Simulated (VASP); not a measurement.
# Co (Im-3m) in VASP: a series of runs

The runs below take Co through single point, relaxation of cell and atoms, with RPBE.

Everything below comes from runs of VASP 6.6.1. Logs are shortened: lines on timing, memory, paths and dates and some standing lists are left out, and cuts for length are marked.

## 1. The cell of the first run

It takes space group Im-3m (No. 229, cubic). The conventional cell has a = 2.800 Å, b = 2.800 Å, c = 2.800 Å, α = 90.00°, β = 90.00°, γ = 90.00°. Co (site symmetry m-3m) has 14 Co at 2.42 to 2.80 Å within 3.2 Å.

This isn't the form of Co at room conditions, which is hcp.

## 2. Single point, RPBE, collinear spin, antiferromagnetic start

Contents of INCAR:

```
PREC = Accurate ; ENCUT = 520
EDIFF = 1E-7 ; ISMEAR = -1
SIGMA = 0.05 ; LREAL = False
LASPH = True ; NELM = 150
ALGO = Normal ; ISIF = 2
LWAVE = False ; LCHARG = True
ISPIN = 2 ; MAGMOM = 1.7 -1.7
LORBIT = 11 ; LMAXMIX = 4
GGA = RP ; LELF = True
LVHAR = True ; NBANDS = 20
```

Contents of KPOINTS:

```
regular mesh
0
Gamma
  11 11 11
```

Contents of POSCAR:

```
Co
1.0
    2.7997239546      0.0000000000      0.0000000000
    0.0000000000      2.7997239546      0.0000000000
    0.0000000000      0.0000000000      2.7997239546
Co
2
Direct
    0.0000000000      0.0000000000      0.0000000000
    0.5000000000      0.5000000000      0.5000000000
```

Potentials or basis: VASP PAW PBE potentials, release 64 (Co).

Launch:

```
$ cat potpaw_PBE.64/Co/POTCAR > POTCAR
$ mpirun -np 1 vasp_std > vasp.out
```

OUTCAR:

```text
PREC = Accurate
   ENCUT = 520
   EDIFF = 1E-7
   ISMEAR = -1
   LREAL = False
   LASPH = True
   NELM = 150
   ISIF = 2
   ISPIN = 2
   LORBIT = 11
   GGA = RP

 ion  position               nearest neighbor table
   1  0.000  0.000  0.000-   2 2.42   2 2.42   2 2.42   2 2.42   2 2.42   2 2.42   2 2.42   2 2.42

   2  0.500  0.500  0.500-   1 2.42   1 2.42   1 2.42   1 2.42   1 2.42   1 2.42   1 2.42   1 2.42

  LATTYP: Found a simple cubic cell.
 ALAT       =     2.7997239546

  Lattice vectors:

 A1 = (   2.7997239546,   0.0000000000,   0.0000000000)
 A2 = (   0.0000000000,   2.7997239546,   0.0000000000)
 A3 = (   0.0000000000,   0.0000000000,   2.7997239546)

Analysis of symmetry for initial positions (statically):
=====================================================================
 Subroutine PRICEL returns following result:

  LATTYP: Found a body centered cubic cell.
 ALAT       =     2.7997239546
[... 12 lines left out ...]
 Subroutine GETGRP returns: Found 48 space group operations
 (whereof 48 operations were pure point group operations)
 out of a pool of 48 trial point group operations.

The static configuration has the point symmetry O_h .

Analysis of symmetry for dynamics (positions and initial velocities):
=====================================================================
 Subroutine PRICEL returns following result:

  LATTYP: Found a body centered cubic cell.
 ALAT       =     2.7997239546
[... 12 lines left out ...]
 Subroutine GETGRP returns: Found 48 space group operations
 (whereof 48 operations were pure point group operations)
 out of a pool of 48 trial point group operations.

The dynamic configuration has the point symmetry O_h .

Analysis of structural, dynamic, and magnetic symmetry:
=====================================================================
 Subroutine PRICEL returns following result:

  LATTYP: Found a body centered cubic cell.
 ALAT       =     2.7997239546
[... 12 lines left out ...]
 Subroutine GETGRP returns: Found 48 space group operations
 (whereof 48 operations were pure point group operations)
 out of a pool of 48 trial point group operations.

The overall configuration has the point symmetry O_h .

 Subroutine INISYM returns: Found 48 space group operations
 (whereof 48 operations are pure point group operations),
 and found     2 'primitive' translations

----------------------------------------------------------------------------------------

                                     Primitive cell

  volume of cell :      10.9728

[... 103 lines left out ...]
   IALGO  =     38    algorithm
   IMIX   =      4    mixing-type and parameters
     AMIX     =   0.40;   BMIX     =  1.00
     AMIX_MAG =   1.60;   BMIX_MAG =  1.00
  volume/ion in A,a.u.               =      10.97        74.05
  Fermi-wavevector in a.u.,A,eV,Ry     =   1.532441  2.895894 31.951591  2.348376
  Thomas-Fermi vector in A             =   2.639647
   LORBIT       =     11    0 simple, 1 ext, 2 COOP (PROOUT), +10 PAW based schemes
   GGA     = RP    functional components
   LHFCALC =     F    Hartree Fock is set to
   AEXX    =    0.0000 exact exchange contribution
   IVDW    =     0    specifies the selected vdW correction
   LEPSILON=     F    determine dielectric tensor
   LRPA    =     F    only Hartree local field effects (RPA)
 spin polarized calculation
  energy-cutoff  :      520.00
  volume of cell :       21.95
 maximum number of plane-waves:       619
 NGX is ok and might be reduce to    24

 number of electron      17.9999997 magnetization       0.0000000

 number of electron      17.9999997 magnetization      -0.0000000

 Free energy of the ion-electron system (eV)
  ---------------------------------------------------
  ext. energy  EPLUGINS =         0.00000000
  ---------------------------------------------------
  free energy    TOTEN  =       -12.21862630 eV

  energy without entropy =      -12.18092518  energy(sigma->0) =      -12.19977574

 E-fermi :  10.1083     XC(G=0): -13.2362

 val. band max:       10.0869617522   @ k =   0.3636   0.2727   0.2727
 cond. band min:      10.1127055517   @ k =   0.3636   0.0909   0.0909
 fundamental gap:      0.0257437994
 Fermi energy:        10.1083259524

 spin component 1

 k-point     1 :       0.0000    0.0000    0.0000
  band No.  band energies     occupation
      1       1.3920      1.00000
      2       5.9264      1.00000
      3       5.9265      1.00000
      4       8.2575      1.00000
      5       8.2575      1.00000
      6       8.2575      1.00000
[... 541 lines left out ...]
     19      34.8181      0.00000
     20      35.9898      0.00000

 [... further k-points ...]

 spin component 2

 k-point     1 :       0.0000    0.0000    0.0000
  band No.  band energies     occupation
      1       1.3920      1.00000
      2       5.9264      1.00000
      3       5.9265      1.00000
      4       8.2575      1.00000
      5       8.2575      1.00000
      6       8.2575      1.00000
[... 541 lines left out ...]
     19      34.8181      0.00000
     20      35.9898      0.00000

 [... further k-points ...]
[... 5 lines left out ...]
  --------------------------------------------------------------------------------------
  -------------------------------------------------------------------------------------
  Total       -0.0785832     -0.0785832     -0.0785832     -0.0000000      0.0000000      0.0000000
  in kB       -5.7371315     -5.7371315     -5.7371315     -0.0000000      0.0000000      0.0000000
  external PRESSURE =      -5.7371315 kB  Pullay stress =       0.0000000 kB

 VOLUME and BASIS-vectors are now :
 -----------------------------------------------------------------------------
  energy-cutoff  :      520.00
  volume of cell :       21.95
      direct lattice vectors                 reciprocal lattice vectors
     2.799723955  0.000000000  0.000000000     0.357178070  0.000000000  0.000000000
     0.000000000  2.799723955  0.000000000     0.000000000  0.357178070  0.000000000
     0.000000000  0.000000000  2.799723955     0.000000000  0.000000000  0.357178070

 POSITION                                       TOTAL-FORCE (eV/Angst)
 -----------------------------------------------------------------------------------
      0.00000      0.00000      0.00000         0.000000      0.000000      0.000000
      1.39986      1.39986      1.39986        -0.000000     -0.000000     -0.000000
 -----------------------------------------------------------------------------------
    total drift:                                0.000000      0.000000     -0.000000

  FREE ENERGIE OF THE ION-ELECTRON SYSTEM (eV)
  ---------------------------------------------------
  free  energy   TOTEN  =       -12.2186262987 eV

  energy  without entropy=      -12.1809251841  energy(sigma->0) =      -12.19977574

 total charge

# of ion       s       p       d       tot
------------------------------------------
    1        0.478   0.503   7.273   8.254
    2        0.478   0.503   7.273   8.254
--------------------------------------------------
tot          0.955   1.007  14.547  16.508

 magnetization (x)

# of ion       s       p       d       tot
------------------------------------------
    1        0.011   0.012   0.843   0.867
    2       -0.011  -0.012  -0.843  -0.867
--------------------------------------------------
tot          0.000   0.000   0.000   0.000
```

Run time: 40 s. Hardware: 1 thread of Intel Xeon Platinum 8488C (Sapphire Rapids), shared host; peak memory 0.17 GiB.

Results:

```yaml
Free_energy: -12.2186 eV
Pressure: -0.6 GPa
Band_gap_on_the_k_mesh: zero (filled and empty bands overlap)
Net_moment: 0.00 μB per cell
Site_moments: Co +0.87, -0.87 μB
Valence_electrons_inside_the_program's_atomic_spheres: Co 8.25
```

Levels at points of the mesh, in eV from the Fermi level:
Spin up:
| k point | band 7 | band 8 | band 9 | band 10 | band 11 | band 12 |
| --- | --- | --- | --- | --- | --- | --- |
| (0.00, 0.00, 0.00) | -0.28 | -0.28 | 0.55 | 0.55 | 0.55 | 9.99 |
Spin down:
| k point | band 5 | band 6 | band 7 | band 8 | band 9 | band 10 | band 11 | band 12 | band 13 | band 14 |
| --- | --- | --- | --- | --- | --- | --- | --- | --- | --- | --- |
| (0.00, 0.00, 0.00) | -1.85 | -1.85 | -0.28 | -0.28 | 0.55 | 0.55 | 0.55 | 9.99 | 9.99 | 9.99 |

Caveat: the antiferromagnetic order is the one typed at the start, and another may lie lower; the PAW data sets were made with another functional, which shifts forces and pressure a little.

## 3. Single point, RPBE, collinear spin, ferromagnetic start (10.97 Å³/atom)

Contents of INCAR:

```
PREC = Accurate ; ENCUT = 520
EDIFF = 1E-6 ; ISMEAR = -1
SIGMA = 0.05 ; LREAL = F
LASPH = T ; NELM = 150
ALGO = Normal ; ISIF = 2
LWAVE = F ; LCHARG = F
ISPIN = 2 ; MAGMOM = -1.833 -1.833
LORBIT = 11 ; LMAXMIX = 4
GGA = RP ; NBANDS = 20
```

Contents of KPOINTS:

```
Automatic mesh
0
Gamma
  13 13 13
```

POSCAR is that of step 2.

Potentials or basis: VASP PAW PBE potentials, release 64 (Co).

Launch:

```
$ cat potpaw_PBE.64/Co/POTCAR > POTCAR
$ mpirun -np 1 vasp_std > vasp.out
```

Wall time 49 s (1 thread of Intel Xeon Platinum 8488C (Sapphire Rapids), shared host); peak memory 0.18 GiB.

The run converged. Its results:

- Free energy: -12.8774 eV
- Pressure: 7.5 GPa
- Net moment: -3.49 μB per cell
- Site moments: Co -1.77 μB
- Valence electrons inside the program's atomic spheres: Co 8.25

Levels at points of the mesh, in eV from the Fermi level:
Spin up:
| k point | band 4 | band 5 | band 6 | band 7 | band 8 | band 9 | band 10 | band 11 |
| --- | --- | --- | --- | --- | --- | --- | --- | --- |
| (0.00, 0.00, 0.00) | -1.52 | -1.52 | -1.52 | 0.36 | 0.36 | 0.90 | 0.90 | 0.90 |
Spin down:
| k point | band 9 | band 10 | band 11 | band 12 | band 13 | band 14 |
| --- | --- | --- | --- | --- | --- | --- |
| (0.00, 0.00, 0.00) | -0.91 | -0.91 | -0.91 | 9.47 | 9.47 | 9.47 |

Caveat: the cell stands under pressure; the PAW data sets were made with another functional, which shifts forces and pressure a little.

## 4. Single point, RPBE, collinear spin, ferromagnetic start (11.85 Å³/atom)

This run uses another cell than the first one, of 11.85 Å³/atom.

Contents of INCAR:

```
ALGO = Normal
EDIFF = 1E-6
ENCUT = 520
GGA = RP
ISIF = 2
ISMEAR = -1
ISPIN = 2
LASPH = T
LCHARG = F
LMAXMIX = 4
LORBIT = 11
LREAL = F
LWAVE = F
MAGMOM = -1.833 -1.833
NBANDS = 20
NELM = 150
PREC = Accurate
SIGMA = 0.05
```

Contents of KPOINTS:

```
k-points
0
Gamma
  13 13 13
```

Contents of POSCAR:

```
Co
1.0
    2.8724763719      0.0000000000      0.0000000000
    0.0000000000      2.8724763719      0.0000000000
    0.0000000000      0.0000000000      2.8724763719
Co
2
Direct
    0.0000000000      0.0000000000      0.0000000000
    0.5000000000      0.5000000000      0.5000000000
```

Potentials or basis: VASP PAW PBE potentials, release 64 (Co).

Launch:

```
$ cat potpaw_PBE.64/Co/POTCAR > POTCAR
$ mpirun -np 1 vasp_std > vasp.out
```

OUTCAR:

```text
EDIFF = 1E-6
   ENCUT = 520
   GGA = RP
   ISIF = 2
   ISMEAR = -1
   ISPIN = 2
   LASPH = T
   LORBIT = 11
   LREAL = F
   NELM = 150
   PREC = Accurate

 ion  position               nearest neighbor table
   1  0.000  0.000  0.000-   2 2.49   2 2.49   2 2.49   2 2.49   2 2.49   2 2.49   2 2.49   2 2.49

   2  0.500  0.500  0.500-   1 2.49   1 2.49   1 2.49   1 2.49   1 2.49   1 2.49   1 2.49   1 2.49

  LATTYP: Found a simple cubic cell.
 ALAT       =     2.8724763719

  Lattice vectors:

 A1 = (   2.8724763719,   0.0000000000,   0.0000000000)
 A2 = (   0.0000000000,   2.8724763719,   0.0000000000)
 A3 = (   0.0000000000,   0.0000000000,   2.8724763719)

Analysis of symmetry for initial positions (statically):
=====================================================================
 Subroutine PRICEL returns following result:

  LATTYP: Found a body centered cubic cell.
 ALAT       =     2.8724763719
[... 12 lines left out ...]
 Subroutine GETGRP returns: Found 48 space group operations
 (whereof 48 operations were pure point group operations)
 out of a pool of 48 trial point group operations.

The static configuration has the point symmetry O_h .

Analysis of symmetry for dynamics (positions and initial velocities):
=====================================================================
 Subroutine PRICEL returns following result:

  LATTYP: Found a body centered cubic cell.
 ALAT       =     2.8724763719
[... 12 lines left out ...]
 Subroutine GETGRP returns: Found 48 space group operations
 (whereof 48 operations were pure point group operations)
 out of a pool of 48 trial point group operations.

The dynamic configuration has the point symmetry O_h .

Analysis of structural, dynamic, and magnetic symmetry:
=====================================================================
 Subroutine PRICEL returns following result:

  LATTYP: Found a body centered cubic cell.
 ALAT       =     2.8724763719
[... 12 lines left out ...]
 Subroutine GETGRP returns: Found 48 space group operations
 (whereof 48 operations were pure point group operations)
 out of a pool of 48 trial point group operations.

The overall configuration has the point symmetry O_h .

 Subroutine INISYM returns: Found 48 space group operations
[... 140 lines left out ...]

  energy without entropy =      -12.85138572  energy(sigma->0) =      -12.86430355

 E-fermi :   9.5667     XC(G=0): -12.7827

 val. band max:        9.5636005765   @ k =   0.3846   0.2308   0.1538
 cond. band min:       9.5723656632   @ k =   0.2308   0.1538   0.0769
 fundamental gap:      0.0087650867
 Fermi energy:         9.5666963881

 spin component 1

 k-point     1 :       0.0000    0.0000    0.0000
  band No.  band energies     occupation
      1       0.7906      1.00000
      2       6.1740      1.00000
      3       6.1740      1.00000
      4       8.1832      1.00000
      5       8.1832      1.00000
      6       8.1832      1.00000
[... 541 lines left out ...]
     19      32.8170      0.00000
     20      35.5524      0.00000

 [... further k-points ...]

 spin component 2

 k-point     1 :       0.0000    0.0000    0.0000
  band No.  band energies     occupation
      1       0.8163      1.00000
      2       4.4794      1.00000
      3       4.4794      1.00000
      4       6.5789      1.00000
      5       6.5789      1.00000
      6       6.5789      1.00000
[... 541 lines left out ...]
     19      32.6545      0.00000
     20      35.2087      0.00000

 [... further k-points ...]

------------------------ aborting loop because EDIFF is reached ----------------------------------------

  FORCE on cell =-STRESS in cart. coord.  units (eV):
  Direction    XX          YY          ZZ          XY          YZ          ZX
  --------------------------------------------------------------------------------------
  -------------------------------------------------------------------------------------
  Total       -0.9615344     -0.9615344     -0.9615344     -0.0000000     -0.0000000      0.0000000
  in kB      -64.9989025    -64.9989025    -64.9989025     -0.0000000     -0.0000000      0.0000000
  external PRESSURE =     -64.9989025 kB  Pullay stress =       0.0000000 kB

 VOLUME and BASIS-vectors are now :
 -----------------------------------------------------------------------------
  energy-cutoff  :      520.00
  volume of cell :       23.70
      direct lattice vectors                 reciprocal lattice vectors
     2.872476372  0.000000000  0.000000000     0.348131671  0.000000000  0.000000000
     0.000000000  2.872476372  0.000000000     0.000000000  0.348131671  0.000000000
     0.000000000  0.000000000  2.872476372     0.000000000  0.000000000  0.348131671

 POSITION                                       TOTAL-FORCE (eV/Angst)
 -----------------------------------------------------------------------------------
      0.00000      0.00000      0.00000        -0.000000     -0.000000     -0.000000
      1.43624      1.43624      1.43624         0.000000      0.000000      0.000000
 -----------------------------------------------------------------------------------
    total drift:                                0.000000      0.000000     -0.000000

  FREE ENERGIE OF THE ION-ELECTRON SYSTEM (eV)
  ---------------------------------------------------
  free  energy   TOTEN  =       -12.8772213866 eV

  energy  without entropy=      -12.8513857193  energy(sigma->0) =      -12.86430355

 total charge

# of ion       s       p       d       tot
------------------------------------------
    1        0.457   0.464   7.187   8.108
    2        0.457   0.464   7.187   8.108
--------------------------------------------------
tot          0.915   0.927  14.375  16.216

 magnetization (x)

# of ion       s       p       d       tot
------------------------------------------
    1        0.004   0.050  -1.881  -1.828
    2        0.004   0.050  -1.881  -1.828
--------------------------------------------------
tot          0.008   0.099  -3.762  -3.656
```

OSZICAR:

```text
N       E                     dE             d eps       ncg     rms          rms(c)
DAV:   1     0.881580325098E+02    0.88158E+02   -0.75431E+03  7024   0.112E+03
DAV:   2    -0.988812321540E+01   -0.98046E+02   -0.88455E+02  6832   0.213E+02
DAV:   3    -0.145675866095E+02   -0.46795E+01   -0.44558E+01  7536   0.569E+01
DAV:   4    -0.146481878085E+02   -0.80601E-01   -0.80516E-01  8368   0.654E+00
DAV:   5    -0.146506417442E+02   -0.24539E-02   -0.24537E-02  7824   0.106E+00    0.138E+01
DAV:   6    -0.132786501637E+02    0.13720E+01   -0.76590E+00  7468   0.544E+01    0.761E+00
DAV:   7    -0.129056526779E+02    0.37300E+00   -0.11804E+00  7768   0.195E+01    0.393E+00
DAV:   8    -0.128893451329E+02    0.16308E-01   -0.18655E-02  8656   0.140E+00    0.183E+00
DAV:   9    -0.128770357314E+02    0.12309E-01   -0.50022E-03  9992   0.117E+00    0.429E-01
DAV:  10    -0.128771583923E+02   -0.12266E-03   -0.15218E-03  8944   0.466E-01    0.123E-01
DAV:  11    -0.128772123605E+02   -0.53968E-04   -0.85585E-05  8036   0.113E-01    0.804E-02
DAV:  12    -0.128772166475E+02   -0.42870E-05   -0.66783E-06  8192   0.346E-02    0.326E-02
DAV:  13    -0.128772200882E+02   -0.34407E-05   -0.45800E-06  6316   0.189E-02    0.102E-02
DAV:  14    -0.128772212625E+02   -0.11743E-05   -0.87928E-07  4728   0.991E-03    0.192E-03
DAV:  15    -0.128772213866E+02   -0.12408E-06   -0.27542E-08  3572   0.166E-03
   1 F= -.12877221E+02 E0= -.12864304E+02  d E =-.258357E-01  mag=    -3.5807
```

stdout:

```text
POSCAR found type information on POSCAR Co
 POSCAR found :  1 types and       2 ions
 scaLAPACK will be used
 -----------------------------------------------------------------------------
|                                                                             |
|                                                                             |
|     You enforced a specific xc type in the INCAR file but a different       |
|     I HOPE YOU KNOW WHAT YOU ARE DOING!                                     |
|                                                                             |
 -----------------------------------------------------------------------------

 LDA part: xc-table for (Slater+PW92), standard interpolation
 POSCAR, INCAR and KPOINTS ok, starting setup
 FFT: planning ... GRIDC
 FFT: planning ... GRID_SOFT
 FFT: planning ... GRID
 WAVECAR not read
 entering main loop
```

It took 53 s on 1 thread of Intel Xeon Platinum 8488C (Sapphire Rapids), shared host; peak memory 0.19 GiB.

Results:

| Item | Value |
| --- | --- |
| Free energy | -12.8772 eV |
| Pressure | -6.5 GPa |
| Net moment | -3.58 μB per cell |
| Site moments | Co -1.83 μB |
| Valence electrons inside the program's atomic spheres | Co 8.11 |

Levels at points of the mesh, in eV from the Fermi level:
Spin up:
```csv
k point,band 3,band 4,band 5,band 6,band 7,band 8,band 9,band 10,band 11,band 12
"(0.00, 0.00, 0.00)",-3.39,-1.38,-1.38,-1.38,0.37,0.37,0.78,0.78,0.78,8.98
```
Spin down:
| k point | band 7 | band 8 | band 9 | band 10 | band 11 | band 12 | band 13 | band 14 | band 15 | band 16 |
| --- | --- | --- | --- | --- | --- | --- | --- | --- | --- | --- |
| (0.00, 0.00, 0.00) | -2.09 | -2.09 | -1.05 | -1.05 | -1.05 | 8.95 | 8.95 | 8.95 | 14.27 | 14.27 |

Caveat: the cell stands under tension; the PAW data sets were made with another functional, which shifts forces and pressure a little.

(Continued in part 2 of 2.)

The gap in the log of VASP goes by the Fermi energy; the results here count the filled bands.